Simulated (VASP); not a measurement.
# Rh in VASP: further runs

Runs on Rh. Level: PBEsol. Tasks: single point.

Everything below comes from runs of VASP 6.6.1. Logs are shortened: lines on timing, memory, paths and dates and some standing lists are left out, and cuts for length are marked.

**1. The cell of the first run**

Symmetry: Fm-3m, No. 225, cubic system. Conventional cell: a = 3.781 Å, b = 3.781 Å, c = 3.781 Å, α = 90.00°, β = 90.00°, γ = 90.00°. Rh (site symmetry m-3m) has 12 Rh at 2.67 Å within 3.5 Å.

**2. Single point, PBEsol**

The input, INCAR:

```
SYSTEM = Rh
  ALGO = Fast
  EDIFF = 1E-6
  ENCUT = 520
  GGA = PS
  ISIF = 2
  ISMEAR = 0
  LASPH = .TRUE.
  LCHARG = .FALSE.
  LREAL = .FALSE.
  LWAVE = .FALSE.
  NBANDS = 14
  NELM = 80
  PREC = Accurate
  SIGMA = 0.15
```

The input, KPOINTS:

```
k-points
0
G
  16 16 16
  0 0 0
```

The input, POSCAR:

```
Rh
1.0
    0.0000032997      1.8903048107      1.8903026352
    1.8903982808      0.0000229422      1.8902829026
    1.8904043365      1.8902908864      0.0000171171
Rh
1
Direct
    0.0000000000      0.0000000000      0.0000000000
```

Potentials or basis: VASP PAW PBE potentials, release 64 (Rh_pv).

Launch:

```sh
cat potpaw_PBE.64/Rh_pv/POTCAR > POTCAR
mpirun -np 1 vasp_std > vasp.out
```

OUTCAR:

```text
SYSTEM = Rh
   EDIFF = 1E-6
   ENCUT = 520
   GGA = PS
   ISIF = 2
   ISMEAR = 0
   LASPH = .TRUE.
   LREAL = .FALSE.
   NELM = 80
   PREC = Accurate

 ion  position               nearest neighbor table
   1  0.000  0.000  0.000-

  LATTYP: Found a body centered orthorhombic cell.
 ALAT       =     2.6732410368
 B/A-ratio  =     1.0000194989
 C/A-ratio  =     1.4143129129

  Lattice vectors:

 A1 = (   1.8903982808,   0.0000229422,   1.8902829026)
 A2 = (   1.8904010368,  -0.0000139243,  -1.8902855181)
 A3 = (  -1.8903949811,   1.8902818685,   0.0000197326)

Analysis of symmetry for initial positions (statically):
=====================================================================
 Subroutine PRICEL returns:
 Original cell was already a primitive cell.

 Routine SETGRP: Setting up the symmetry group for a
 body centered orthorhombic supercell.

 Subroutine GETGRP returns: Found  8 space group operations
 (whereof  8 operations were pure point group operations)
 out of a pool of  8 trial point group operations.

The static configuration has the point symmetry D_2h.

Analysis of symmetry for dynamics (positions and initial velocities):
=====================================================================
 Subroutine PRICEL returns:
 Original cell was already a primitive cell.

 Routine SETGRP: Setting up the symmetry group for a
 body centered orthorhombic supercell.

 Subroutine GETGRP returns: Found  8 space group operations
 (whereof  8 operations were pure point group operations)
 out of a pool of  8 trial point group operations.

The dynamic configuration has the point symmetry D_2h.

 Subroutine INISYM returns: Found  8 space group operations
 (whereof  8 operations are pure point group operations),
 and found     1 'primitive' translations

----------------------------------------------------------------------------------------

                                     Primitive cell

  volume of cell :      13.5095

  direct lattice vectors                    reciprocal lattice vectors
     0.000003300  1.890304811  1.890302635    -0.264494783  0.264508262  0.264507716
     1.890398281  0.000022942  1.890282903     0.264495149 -0.264513418  0.264513261
     1.890404337  1.890290886  0.000017117     0.264493521  0.264512109 -0.264512875

  length of vectors
     2.673293162  2.673345304  2.673355231     0.458133651  0.458140041  0.458138123

  position of ions in fractional coordinates (direct lattice)
     0.000000000  0.000000000  0.000000000

  ion indices of the primitive-cell ions
   primitive index   ion index
                 1           1

----------------------------------------------------------------------------------------

 KPOINTS: k-points

Automatic generation of k-mesh.
 Grid dimensions read from file:
 generate k-points for:   16   16   16

 Generating k-lattice:

  Cartesian coordinates                     Fractional coordinates (reciprocal lattice)
    -0.016530924  0.016531766  0.016531732     0.062500000  0.000000000 -0.000000000
     0.016530947 -0.016532089  0.016532079     0.000000000  0.062500000  0.000000000
     0.016530845  0.016532007 -0.016532055     0.000000000  0.000000000  0.062500000

  Length of vectors
     0.028633353  0.028633753  0.028633633

  Shift w.r.t. Gamma in fractional coordinates (k-lattice)
     0.000000000  0.000000000  0.000000000

 Subroutine IBZKPT returns following result:
 ===========================================

 Found    621 irreducible k-points:

 Following reciprocal coordinates:
            Coordinates               Weight
  0.000000  0.000000  0.000000      1.000000
  0.062500  0.000000 -0.000000      4.000000
  0.125000  0.000000 -0.000000      4.000000
  0.187500  0.000000 -0.000000      4.000000
  0.250000  0.000000 -0.000000      4.000000
  0.312500  0.000000  0.000000      4.000000
[... 16 lines left out ...]
 -0.187500  0.062500  0.000000      8.000000
 -0.125000  0.062500  0.000000      8.000000
 [... further k-points ...]
   k-points           NKPTS =    621   k-points in BZ     NKDIM =    621   number of bands    NBANDS=     14
   number of dos      NEDOS =    301   number of ions     NIONS =      1
   total plane-waves  NPLWV =   8000
   dimension x,y,z NGX =    20 NGY =   20 NGZ =   20
   dimension x,y,z NGXF=    40 NGYF=   40 NGZF=   40
   ions per type =               1
   NGX,Y,Z   is equivalent  to a cutoff of  12.44, 12.44, 12.44 a.u.
   NGXF,Y,Z  is equivalent  to a cutoff of  24.88, 24.87, 24.87 a.u.
 SYSTEM =  Rh
   PREC   = accura    normal or accurate (medium, high low for compatibility)
   ISTART =      0    job   : 0-new  1-cont  2-samecut
   ICHARG =      2    charge: 1-file 2-atom 10-const
   ISPIN  =      1    spin polarized calculation?
   LNONCOLLINEAR =      F non collinear calculations
   LSORBIT =      F    spin-orbit coupling
   LASPH  =      T    aspherical Exc in radial PAW
   ENCUT  =  520.0 eV  38.22 Ry    6.18 a.u.   4.97  4.97  4.97*2*pi/ulx,y,z
   NELM   =     80;   NELMIN=  2; NELMDL= -5     # of ELM steps
   EDIFF  = 0.1E-05   stopping-criterion for ELM
   LREAL  =      F    real-space projection
   EDIFFG = 0.1E-04   stopping-criterion for IOM
   NSW    =      0    number of steps for IOM
   IBRION =     -1    ionic relax: 0-MD 1-quasi-New 2-CG
   NFREE  =      0    steps in history (QN), initial steepest desc. (CG)
   ISIF   =      2    stress and relaxation
   ISYM   =      2    0-nonsym 1-usesym 2-fastsym
   POTIM  = 0.5000    time-step for ionic-motion
   TEBEG  =    0.0;   TEEND  =   0.0 temperature during run
   PSTRESS=    0.0 pullay stress
   NELECT =      15.0000    total number of electrons
   NUPDOWN=      -1.0000    fix difference up-down
   EMIN   =  10.00;   EMAX   =-10.00  energy-range for DOS
   EFERMI =   0.00;   METHOD = LEGACY
   ISMEAR =     0;   SIGMA  =   0.15  broadening in eV -4-tet -1-fermi 0-gaus
   EFERMI_NEDOS =   21; number of points for ismear=-14 and -15
   IALGO  =     68    algorithm
   IMIX   =      4    mixing-type and parameters
     AMIX     =   0.40;   BMIX     =  1.00
     AMIX_MAG =   1.60;   BMIX_MAG =  1.00
  volume/ion in A,a.u.               =      13.51        91.17
  Fermi-wavevector in a.u.,A,eV,Ry     =   1.695219  3.203499 39.099979  2.873767
  Thomas-Fermi vector in A             =   2.776303
   LORBIT       =      0    0 simple, 1 ext, 2 COOP (PROOUT), +10 PAW based schemes
   GGA     = PS    functional components
   LHFCALC =     F    Hartree Fock is set to
   AEXX    =    0.0000 exact exchange contribution
   IVDW    =     0    specifies the selected vdW correction
   LEPSILON=     F    determine dielectric tensor
   LRPA    =     F    only Hartree local field effects (RPA)
 non-spin polarized calculation
 RMM-DIIS sequential band-by-band and
 Gauss-broadening in eV      SIGMA  =   0.15
  energy-cutoff  :      520.00
  volume of cell :       13.51
 maximum number of plane-waves:       380
   NGX =  9   NGY =  9   NGZ =  9

 number of electron      14.9999998 magnetization

 Free energy of the ion-electron system (eV)
  ---------------------------------------------------
  ext. energy  EPLUGINS =         0.00000000
  ---------------------------------------------------
  free energy    TOTEN  =        -8.14483587 eV

  energy without entropy =       -8.12880128  energy(sigma->0) =       -8.13681858

 E-fermi :  12.0762     XC(G=0): -14.3313

 val. band max:       12.0694638474   @ k =  -0.0625   0.2500   0.2500
 cond. band min:      12.0764727629   @ k =   0.3125   0.1250   0.1250
 fundamental gap:      0.0070089156
 Fermi energy:        12.0761699361

 k-point     1 :       0.0000    0.0000    0.0000
  band No.  band energies     occupation
      1     -34.2816      2.00000
      2     -34.2815      2.00000
      3     -34.2815      2.00000
      4       3.8953      2.00000
      5       8.9004      2.00000
      6       8.9009      2.00000
      7       8.9012      2.00000
      8      11.0728      2.00000
      9      11.0736      2.00000
     10      27.9992      0.00000
     11      32.4005      0.00000
     12      33.5495      0.00000
     13      33.5511      0.00000
     14      33.5518      0.00000

 k-point     2 :       0.0625    0.0000   -0.0000
  band No.  band energies     occupation
      1     -34.3124      2.00000
      2     -34.2857      2.00000
      3     -34.2856      2.00000
      4       4.0557      2.00000
      5       8.8283      2.00000
      6       8.9637      2.00000
      7       8.9644      2.00000
      8      11.0368      2.00000
      9      11.0376      2.00000
     10      28.2364      0.00000
     11      32.3946      0.00000
     12      32.6941      0.00000
     13      33.7879      0.00000
     14      33.7897      0.00000

 k-point     3 :       0.1250    0.0000   -0.0000
  band No.  band energies     occupation
      1     -34.3999      2.00000
      2     -34.2975      2.00000
      3     -34.2974      2.00000
      4       4.5091      2.00000
      5       8.6573      2.00000
      6       9.1218      2.00000
      7       9.1225      2.00000
      8      10.9680      2.00000
      9      10.9687      2.00000
     10      28.8507      0.00000
     11      30.9866      0.00000
     12      32.4036      0.00000
     13      34.4727      0.00000
     14      34.4744      0.00000

 k-point     4 :       0.1875    0.0000   -0.0000
  band No.  band energies     occupation
      1     -34.5295      2.00000
      2     -34.3151      2.00000
      3     -34.3150      2.00000
      4       5.1479      2.00000
      5       8.5367      2.00000
      6       9.2692      2.00000
      7       9.2699      2.00000
      8      10.9877      2.00000
      9      10.9882      2.00000
     10      29.0935      0.00000
     11      29.5698      0.00000
     12      32.4023      0.00000
     13      35.5128      0.00000
     14      35.5145      0.00000

 k-point     5 :       0.2500    0.0000   -0.0000
  band No.  band energies     occupation
      1     -34.6802      2.00000
      2     -34.3358      2.00000
      3     -34.3357      2.00000
      4       5.7148      2.00000
      5       8.7576      2.00000
      6       9.2751      2.00000
      7       9.2760      2.00000
      8      11.2334      2.00000
      9      11.2337      2.00000
     10      27.2495      0.00000
     11      29.6610      0.00000
[... 276 lines left out ...]
 k-point    22 :      -0.2500    0.0625    0.0000
  band No.  band energies     occupation
      1     -34.7318      2.00000
      2     -34.3745      2.00000
      3     -34.3343      2.00000
      4       5.9672      2.00000
      5       8.7338      2.00000
      6       9.2558      2.00000
      7       9.3343      2.00000
      8      11.0114      2.00000
      9      11.8746      1.94268
     10      26.7050      0.00000
     11      29.6332      0.00000
     12      32.4016      0.00000
     13      34.9591      0.00000
     14      36.7149      0.00000

 k-point    23 :      -0.1875    0.0625    0.0000
  band No.  band energies     occupation
      1     -34.5848      2.00000
      2     -34.3510      2.00000
      3     -34.3136      2.00000
      4       5.4954      2.00000
      5       8.4069      2.00000
      6       9.3339      2.00000
      7       9.3816      2.00000
      8      10.7038      2.00000
      9      11.4155      2.00000
     10      28.5792      0.00000
     11      29.8148      0.00000
     12      32.4019      0.00000
     13      34.6128      0.00000
     14      36.7917      0.00000

 k-point    24 :      -0.1250    0.0625    0.0000
  band No.  band energies     occupation
      1     -34.4518      2.00000
      2     -34.3268      2.00000
      3     -34.2971      2.00000
      4       4.8424      2.00000
      5       8.4936      2.00000
      6       9.2359      2.00000
      7       9.2677      2.00000
      8      10.7128      2.00000
      9      11.1781      2.00000
     10      29.2590      0.00000
     11      30.3600      0.00000
     12      32.4030      0.00000
     13      33.9338      0.00000
     14      35.4618      0.00000

 [... further k-points ...]

------------------------ aborting loop because EDIFF is reached ----------------------------------------

  FORCE on cell =-STRESS in cart. coord.  units (eV):
  Direction    XX          YY          ZZ          XY          YZ          ZX
  --------------------------------------------------------------------------------------
  -------------------------------------------------------------------------------------
  Total       -0.0175784     -0.0162415     -0.0162415     -0.0000001     -0.0003238      0.0000000
  in kB       -2.0847344     -1.9261885     -1.9261841     -0.0000097     -0.0383971      0.0000028
  external PRESSURE =      -1.9790357 kB  Pullay stress =       0.0000000 kB

 VOLUME and BASIS-vectors are now :
 -----------------------------------------------------------------------------
  energy-cutoff  :      520.00
  volume of cell :       13.51
      direct lattice vectors                 reciprocal lattice vectors
     0.000003300  1.890304811  1.890302635    -0.264494783  0.264508262  0.264507716
     1.890398281  0.000022942  1.890282903     0.264495149 -0.264513418  0.264513261
     1.890404337  1.890290886  0.000017117     0.264493521  0.264512109 -0.264512875

 POSITION                                       TOTAL-FORCE (eV/Angst)
 -----------------------------------------------------------------------------------
      0.00000      0.00000      0.00000         0.000000     -0.000000      0.000000
 -----------------------------------------------------------------------------------
    total drift:                                0.000000      0.000000      0.000000

  FREE ENERGIE OF THE ION-ELECTRON SYSTEM (eV)
  ---------------------------------------------------
  free  energy   TOTEN  =        -8.1448358729 eV

  energy  without entropy=       -8.1288012778  energy(sigma->0) =       -8.13681858
```

It took 78 s on 1 thread of Intel Xeon 8481C, shared host; peak memory 0.22 GiB.

What came out:

```yaml
Free_energy: -8.1448 eV
Pressure: -0.2 GPa
Band_gap_on_the_k_mesh: zero (an odd number of electrons rules out a gap without spin polarisation)
```

Levels at points of the mesh, in eV from the Fermi level:
```csv
k point,band 3,band 4,band 5,band 6,band 7,band 8,band 9,band 10,band 11,band 12
"(0.00, 0.00, 0.00)",-46.36,-8.18,-3.18,-3.18,-3.17,-1.00,-1.00,15.92,20.32,21.47
"(0.50, 0.00, 0.00)",-46.47,-6.31,-3.25,-3.25,0.60,0.60,0.64,8.78,15.43,20.33
"(0.00, 0.50, 0.00)",-46.47,-6.31,-3.25,-3.25,0.60,0.60,0.64,8.78,15.43,20.33
"(0.50, 0.50, 0.00)",-46.64,-6.51,-6.13,0.58,1.03,1.03,3.21,12.46,13.34,13.34
"(0.00, 0.50, 0.50)",-46.64,-6.51,-6.13,0.58,1.03,1.03,3.20,12.46,13.34,13.34
```

Caveat: the PAW data sets were made with another functional, which shifts forces and pressure a little.

(Continued in part 2 of 2.)
